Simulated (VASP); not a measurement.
# Sr (Immm) in VASP: single point with PBE

Aim: the single point of Sr with PBE.

Everything below comes from runs of VASP 6.6.1. Logs are shortened: lines on timing, memory, paths and dates and some standing lists are left out, and cuts for length are marked.

## Step 1: The cell of the first run

Symmetry: Immm, No. 71, orthorhombic system. The conventional cell has a = 4.486 Å, b = 4.850 Å, c = 5.214 Å, α = 90.00°, β = 90.00°, γ = 90.00°. Within 5.5 Å of Sr (site symmetry mmm) lie 14 Sr at 4.21 to 5.21 Å.

## Step 2: Single point, PBE (strain +0.0750 x Voigt [1, -1, 0, 0, 0, 0])

INCAR

```
  ALGO = Fast
  EDIFF = 1E-6
  ENCUT = 520
  GGA = PE
  ISIF = 2
  ISMEAR = 0
  LASPH = T
  LCHARG = F
  LREAL = F
  LWAVE = F
  NBANDS = 11
  NELM = 60
  PREC = Accurate
  SIGMA = 0.15
```

KPOINTS

```
k-points
0
Gamma
  14 14 14
```

POSCAR

```
Sr
1.0
   -2.6068750000      2.2431250000      2.4250000000
    2.6068750000     -2.2431250000      2.4250000000
    2.6068750000      2.2431250000     -2.4250000000
Sr
1
Direct
    0.0000000000      0.0000000000      0.0000000000
```

Potentials or basis: VASP PAW PBE potentials, release 64 (Sr_sv).

Started as:

```sh
cat potpaw_PBE.64/Sr_sv/POTCAR > POTCAR
mpirun -np 1 vasp_std > vasp.out
```

OUTCAR:

```text
EDIFF = 1E-6
   ENCUT = 520
   GGA = PE
   ISIF = 2
   ISMEAR = 0
   LASPH = T
   LREAL = F
   NELM = 60
   PREC = Accurate

 ion  position               nearest neighbor table
   1  0.000  0.000  0.000-

  LATTYP: Found a body centered orthorhombic cell.
 ALAT       =     4.4862500000
 B/A-ratio  =     1.0810810811
 C/A-ratio  =     1.1621621622

  Lattice vectors:

 A1 = (  -2.6068750000,  -2.2431250000,  -2.4250000000)
 A2 = (  -2.6068750000,   2.2431250000,   2.4250000000)
 A3 = (   2.6068750000,   2.2431250000,  -2.4250000000)

Analysis of symmetry for initial positions (statically):
=====================================================================
 Subroutine PRICEL returns:
 Original cell was already a primitive cell.

 Routine SETGRP: Setting up the symmetry group for a
 body centered orthorhombic supercell.

 Subroutine GETGRP returns: Found  8 space group operations
 (whereof  8 operations were pure point group operations)
 out of a pool of  8 trial point group operations.

The static configuration has the point symmetry D_2h.

Analysis of symmetry for dynamics (positions and initial velocities):
=====================================================================
 Subroutine PRICEL returns:
 Original cell was already a primitive cell.

 Routine SETGRP: Setting up the symmetry group for a
 body centered orthorhombic supercell.

 Subroutine GETGRP returns: Found  8 space group operations
 (whereof  8 operations were pure point group operations)
 out of a pool of  8 trial point group operations.

The dynamic configuration has the point symmetry D_2h.

 Subroutine INISYM returns: Found  8 space group operations
 (whereof  8 operations are pure point group operations),
 and found     1 'primitive' translations

----------------------------------------------------------------------------------------

                                     Primitive cell

  volume of cell :      56.7212

  direct lattice vectors                    reciprocal lattice vectors
    -2.606875000  2.243125000  2.425000000     0.000000000  0.222903316  0.206185567
     2.606875000 -2.243125000  2.425000000     0.191800527  0.000000000  0.206185567
     2.606875000  2.243125000 -2.425000000     0.191800527  0.222903316  0.000000000

  length of vectors
     4.208091257  4.208091257  4.208091257     0.303641855  0.281602433  0.294063480

  position of ions in fractional coordinates (direct lattice)
     0.000000000  0.000000000  0.000000000

  ion indices of the primitive-cell ions
   primitive index   ion index
                 1           1

----------------------------------------------------------------------------------------

 KPOINTS: k-points

Automatic generation of k-mesh.
 Grid dimensions read from file:
 generate k-points for:   14   14   14

 Generating k-lattice:

  Cartesian coordinates                     Fractional coordinates (reciprocal lattice)
     0.000000000  0.015921665  0.014727541     0.071428571 -0.000000000  0.000000000
     0.013700038  0.000000000  0.014727541    -0.000000000  0.071428571  0.000000000
     0.013700038  0.015921665  0.000000000     0.000000000  0.000000000  0.071428571

  Length of vectors
     0.021688704  0.020114460  0.021004534

  Shift w.r.t. Gamma in fractional coordinates (k-lattice)
     0.000000000  0.000000000  0.000000000

 Subroutine IBZKPT returns following result:
 ===========================================

 Found    428 irreducible k-points:

 Following reciprocal coordinates:
            Coordinates               Weight
  0.000000  0.000000  0.000000      1.000000
  0.071429  0.000000 -0.000000      4.000000
  0.142857  0.000000 -0.000000      4.000000
  0.214286  0.000000 -0.000000      4.000000
  0.285714  0.000000 -0.000000      4.000000
  0.357143  0.000000 -0.000000      4.000000
[... 16 lines left out ...]
  0.000000  0.142857  0.000000      4.000000
  0.071429  0.142857 -0.000000      8.000000
 [... further k-points ...]
   k-points           NKPTS =    428   k-points in BZ     NKDIM =    428   number of bands    NBANDS=     11
   number of dos      NEDOS =    301   number of ions     NIONS =      1
   total plane-waves  NPLWV =  32768
   dimension x,y,z NGX =    32 NGY =   32 NGZ =   32
   dimension x,y,z NGXF=    64 NGYF=   64 NGZF=   64
   ions per type =               1
   NGX,Y,Z   is equivalent  to a cutoff of  12.64, 12.64, 12.64 a.u.
   NGXF,Y,Z  is equivalent  to a cutoff of  25.28, 25.28, 25.28 a.u.
 SYSTEM =  unknown system
   PREC   = accura    normal or accurate (medium, high low for compatibility)
   ISTART =      0    job   : 0-new  1-cont  2-samecut
   ICHARG =      2    charge: 1-file 2-atom 10-const
   ISPIN  =      1    spin polarized calculation?
   LNONCOLLINEAR =      F non collinear calculations
   LSORBIT =      F    spin-orbit coupling
   LASPH  =      T    aspherical Exc in radial PAW
   ENCUT  =  520.0 eV  38.22 Ry    6.18 a.u.   7.82  7.82  7.82*2*pi/ulx,y,z
   NELM   =     60;   NELMIN=  2; NELMDL= -5     # of ELM steps
   EDIFF  = 0.1E-05   stopping-criterion for ELM
   LREAL  =      F    real-space projection
   EDIFFG = 0.1E-04   stopping-criterion for IOM
   NSW    =      0    number of steps for IOM
   IBRION =     -1    ionic relax: 0-MD 1-quasi-New 2-CG
   NFREE  =      0    steps in history (QN), initial steepest desc. (CG)
   ISIF   =      2    stress and relaxation
   ISYM   =      2    0-nonsym 1-usesym 2-fastsym
   POTIM  = 0.5000    time-step for ionic-motion
   TEBEG  =    0.0;   TEEND  =   0.0 temperature during run
   PSTRESS=    0.0 pullay stress
   NELECT =      10.0000    total number of electrons
   NUPDOWN=      -1.0000    fix difference up-down
   EMIN   =  10.00;   EMAX   =-10.00  energy-range for DOS
   EFERMI =   0.00;   METHOD = LEGACY
   ISMEAR =     0;   SIGMA  =   0.15  broadening in eV -4-tet -1-fermi 0-gaus
   EFERMI_NEDOS =   21; number of points for ismear=-14 and -15
   IALGO  =     68    algorithm
   IMIX   =      4    mixing-type and parameters
     AMIX     =   0.40;   BMIX     =  1.00
     AMIX_MAG =   1.60;   BMIX_MAG =  1.00
  volume/ion in A,a.u.               =      56.72       382.77
  Fermi-wavevector in a.u.,A,eV,Ry     =   0.917965  1.734703 11.465094  0.842661
  Thomas-Fermi vector in A             =   2.042994
   LORBIT       =      0    0 simple, 1 ext, 2 COOP (PROOUT), +10 PAW based schemes
   GGA     = PE    functional components
   LHFCALC =     F    Hartree Fock is set to
   AEXX    =    0.0000 exact exchange contribution
   IVDW    =     0    specifies the selected vdW correction
   LEPSILON=     F    determine dielectric tensor
   LRPA    =     F    only Hartree local field effects (RPA)
 non-spin polarized calculation
 RMM-DIIS sequential band-by-band and
 Gauss-broadening in eV      SIGMA  =   0.15
  energy-cutoff  :      520.00
  volume of cell :       56.72
 maximum number of plane-waves:      1551
   NGX = 15   NGY = 15   NGZ = 15

 number of electron      10.0000000 magnetization

 Free energy of the ion-electron system (eV)
  ---------------------------------------------------
  ext. energy  EPLUGINS =         0.00000000
  ---------------------------------------------------
  free energy    TOTEN  =        -1.63034139 eV

  energy without entropy =       -1.61526165  energy(sigma->0) =       -1.62280152

 E-fermi :   1.4734     XC(G=0):  -7.2566

 val. band max:        1.4666594956   @ k =   0.0714   0.4286   0.0714
 cond. band min:       1.4782764037   @ k =   0.5000  -0.3571   0.2143
 fundamental gap:      0.0116169081
 Fermi energy:         1.4734156284

 k-point     1 :       0.0000    0.0000    0.0000
  band No.  band energies     occupation
      1     -35.2070      2.00000
      2     -17.1028      2.00000
      3     -17.0970      2.00000
      4     -17.0926      2.00000
      5      -2.1142      2.00000
      6       3.4332      0.00000
      7       3.9284      0.00000
      8       4.2693      0.00000
      9       4.5401      0.00000
     10       5.5320      0.00000
     11       8.8999      0.00000

 k-point     2 :       0.0714    0.0000   -0.0000
  band No.  band energies     occupation
      1     -35.2063      2.00000
      2     -17.1101      2.00000
      3     -17.0993      2.00000
      4     -17.0960      2.00000
      5      -2.0226      2.00000
      6       3.4224      0.00000
      7       3.9159      0.00000
      8       4.1839      0.00000
      9       4.5608      0.00000
     10       5.4243      0.00000
     11       9.1131      0.00000

 k-point     3 :       0.1429    0.0000   -0.0000
  band No.  band energies     occupation
      1     -35.2043      2.00000
      2     -17.1345      2.00000
      3     -17.1053      2.00000
      4     -17.1020      2.00000
      5      -1.7541      2.00000
      6       3.2786      0.00000
      7       3.8665      0.00000
      8       4.0388      0.00000
      9       4.6584      0.00000
     10       5.2771      0.00000
     11       9.6951      0.00000

 k-point     4 :       0.2143    0.0000   -0.0000
  band No.  band energies     occupation
      1     -35.2015      2.00000
      2     -17.1699      2.00000
      3     -17.1187      2.00000
      4     -17.1052      2.00000
      5      -1.3278      2.00000
      6       3.0047      0.00000
      7       3.3739      0.00000
      8       4.3853      0.00000
      9       4.8316      0.00000
     10       5.2588      0.00000
     11       9.4138      0.00000
[... 239 lines left out ...]
 k-point    22 :      -0.0714    0.0714   -0.0000
  band No.  band energies     occupation
      1     -35.2063      2.00000
      2     -17.1098      2.00000
      3     -17.0997      2.00000
      4     -17.0953      2.00000
      5      -2.0283      2.00000
      6       3.4502      0.00000
      7       3.8590      0.00000
      8       4.2459      0.00000
      9       4.5268      0.00000
     10       5.4399      0.00000
     11       9.1113      0.00000

 k-point    23 :       0.0000    0.1429    0.0000
  band No.  band energies     occupation
      1     -35.2047      2.00000
      2     -17.1289      2.00000
      3     -17.1116      2.00000
      4     -17.0935      2.00000
      5      -1.8062      2.00000
      6       3.2420      0.00000
      7       3.8626      0.00000
      8       4.3209      0.00000
      9       4.4320      0.00000
     10       5.4042      0.00000
     11       9.4380      0.00000

 k-point    24 :       0.0714    0.1429   -0.0000
  band No.  band energies     occupation
      1     -35.2031      2.00000
      2     -17.1515      2.00000
      3     -17.1159      2.00000
      4     -17.0969      2.00000
      5      -1.5601      2.00000
      6       3.0495      0.00000
      7       3.7273      0.00000
      8       4.2913      0.00000
      9       4.5955      0.00000
     10       5.3878      0.00000
     11       9.3591      0.00000

 [... further k-points ...]

------------------------ aborting loop because EDIFF is reached ----------------------------------------

  FORCE on cell =-STRESS in cart. coord.  units (eV):
  Direction    XX          YY          ZZ          XY          YZ          ZX
  --------------------------------------------------------------------------------------
  -------------------------------------------------------------------------------------
  Total       -0.1582872     -0.0466420     -0.2335832      0.0000000      0.0000000      0.0000000
  in kB       -4.4710651     -1.3174756     -6.5979151      0.0000000      0.0000000      0.0000000
  external PRESSURE =      -4.1288186 kB  Pullay stress =       0.0000000 kB

 VOLUME and BASIS-vectors are now :
 -----------------------------------------------------------------------------
  energy-cutoff  :      520.00
  volume of cell :       56.72
      direct lattice vectors                 reciprocal lattice vectors
    -2.606875000  2.243125000  2.425000000     0.000000000  0.222903316  0.206185567
     2.606875000 -2.243125000  2.425000000     0.191800527  0.000000000  0.206185567
     2.606875000  2.243125000 -2.425000000     0.191800527  0.222903316  0.000000000

 POSITION                                       TOTAL-FORCE (eV/Angst)
 -----------------------------------------------------------------------------------
      0.00000      0.00000      0.00000         0.000000      0.000000      0.000000
 -----------------------------------------------------------------------------------
    total drift:                                0.000000      0.000000     -0.000000

  FREE ENERGIE OF THE ION-ELECTRON SYSTEM (eV)
  ---------------------------------------------------
  free  energy   TOTEN  =        -1.6303413862 eV

  energy  without entropy=       -1.6152616521  energy(sigma->0) =       -1.62280152
```

Run time: 1.7 min. Hardware: 1 thread of Intel Xeon Platinum 8488C (Sapphire Rapids), shared host; peak memory 0.38 GiB.

What came out:

| Item | Value |
| --- | --- |
| Free energy | -1.6303 eV |
| Pressure | -0.4 GPa |
| Band gap on the k mesh | zero (bands 5 and 6 overlap by 0.30 eV) |

Stress tensor (GPa, compression positive):
```
-0.45  0.00  0.00
 0.00 -0.13  0.00
 0.00  0.00 -0.66
```

Levels at points of the mesh, in eV from the Fermi level:
```csv
k point,band 2,band 3,band 4,band 5,band 6,band 7,band 8,band 9
"(0.00, 0.00, 0.00)",-18.58,-18.57,-18.57,-3.59,1.96,2.45,2.80,3.07
"(0.50, 0.00, 0.00)",-18.75,-18.63,-18.59,-0.83,0.43,0.82,3.79,4.53
"(0.00, 0.50, 0.00)",-18.74,-18.62,-18.56,-1.13,-0.01,1.75,2.88,3.92
"(0.50, 0.50, 0.00)",-18.75,-18.63,-18.58,-0.95,0.23,1.23,3.18,4.48
"(0.50, 0.50, 0.50)",-18.71,-18.69,-18.67,-0.23,0.03,2.57,3.47,4.59
```

Caveat: the cell differs from its parent crystal (strain +0.0750 x Voigt [1, -1, 0, 0, 0, 0]).
